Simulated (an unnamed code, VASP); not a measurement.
# Two plane-wave programs on Al3Ni5

Contents of INCAR:

```
PREC = Accurate ; ENCUT = 520
EDIFF = 1E-6 ; ISMEAR = 0
SIGMA = 0.15 ; LREAL = False
LASPH = True ; NELM = 60
ALGO = Fast ; ISIF = 2
LWAVE = False ; LCHARG = True
GGA = PS ; LELF = True
LVHAR = True ; NBANDS = 40
```

File KPOINTS:

```
regular mesh
0
Gamma
  8 8 10
```

File POSCAR:

```
Al3Ni5
1.0
    3.2933322733     -3.6919375996      0.0000000000
    3.2933322733      3.6919375996      0.0000000000
    0.0000000000      0.0000000000      3.7203545688
Al Ni
3 5
Direct
    0.5156071948      0.4843928052      0.0000000000
    0.7788440813      0.2211559187      0.5000000000
    0.2194663237      0.7805336763      0.5000000000
   -0.0156459840      0.0156459840      0.0000000000
    0.0246593539      0.5206667681      0.0000000000
    0.4793332319     -0.0246593539      0.0000000000
    0.2788650241      0.2736095899      0.5000000000
    0.7263904101      0.7211349759      0.5000000000
```

Input for the unnamed code:

```yaml
crystal:
  lattice:
    - [3.2933322733, -3.6919375996, 0.0]
    - [3.2933322733, 3.6919375996, 0.0]
    - [0.0, 0.0, 3.7203545688]
  atoms:
    - { symbol: Al, position: [0.5156071948, 0.4843928052, 0.0] }
    - { symbol: Al, position: [0.7788440813, 0.2211559187, 0.5] }
    - { symbol: Al, position: [0.2194663237, 0.7805336763, 0.5] }
    - { symbol: Ni, position: [-0.015645984, 0.015645984, 0.0] }
    - { symbol: Ni, position: [0.0246593539, 0.5206667681, 0.0] }
    - { symbol: Ni, position: [0.4793332319, -0.0246593539, 0.0] }
    - { symbol: Ni, position: [0.2788650241, 0.2736095899, 0.5] }
    - { symbol: Ni, position: [0.7263904101, 0.7211349759, 0.5] }
basis:
  ecutwfc: 420
kpoints:
  mp_grid: { grid: [8, 8, 10] }
hamiltonian:
  xc: pbesol
scf:
  occupations: { method: gaussian, width: 0.15 }
output:
  forces: true
  stress: true
  eigenvalues: true
```

Change from the starting cell: mode 4 (125.4 1/cm) frozen in, largest displacement +0.150 Å.

Alike in both runs: task single point; functional PBEsol; k mesh 8 × 8 × 10; occupations gaussian, width 0.15 eV; no spin polarisation.

```csv
,VASP,unnamed code
version,VASP 6.6.1,unnamed code
potentials or method,"VASP PAW PBE potentials, release 64 (Al, Ni)","scalar-relativistic, plane waves, PAW"
plane-wave cutoff (eV),520,420
valence electrons in the cell,59,99
```

```csv
,VASP,unnamed code,unnamed code less VASP
gap on the k mesh at the Fermi level (eV),none,none,-
pressure (GPa),0.6,0.4,-0.18
"traceless stress, the component that is largest in VASP (GPa)",1.48,1.37,-0.111
rms of the force components (eV/Å),0.185,0.184,-0.0017
```

VASP's potentials were made for PBE, not for PBEsol. Atom by atom the forces differ by 0.004 eV/Å (rms over components). A gap of «none» marks a metal or a gap that the smearing closes. With one functional, cell and mesh, what is left measures potentials, basis and numerics. VASP's potentials hold 59 valence electrons a cell and the unnamed code's 99, so a difference there can come from the potentials and not from the codes.

Run times:

|  | unnamed code | VASP |
| --- | --- | --- |
| wall time | 22 s | not given |
| run on | 2 threads | 1 core |
| processor | Intel Xeon Platinum 8488C (Sapphire Rapids) | Intel Xeon 8259CL |
| launch command | `dft run input.yaml --threads 2 --pin off --max-ram 5120MiB --backend cpu --events-out ev --progress --plain --runs-dir out` | `mpirun -np 1 vasp_std > vasp.out` |

Each time is that of a single run on a host shared with other jobs, which can slow it. A time includes anything else that the run computed. The unnamed code was a development build.
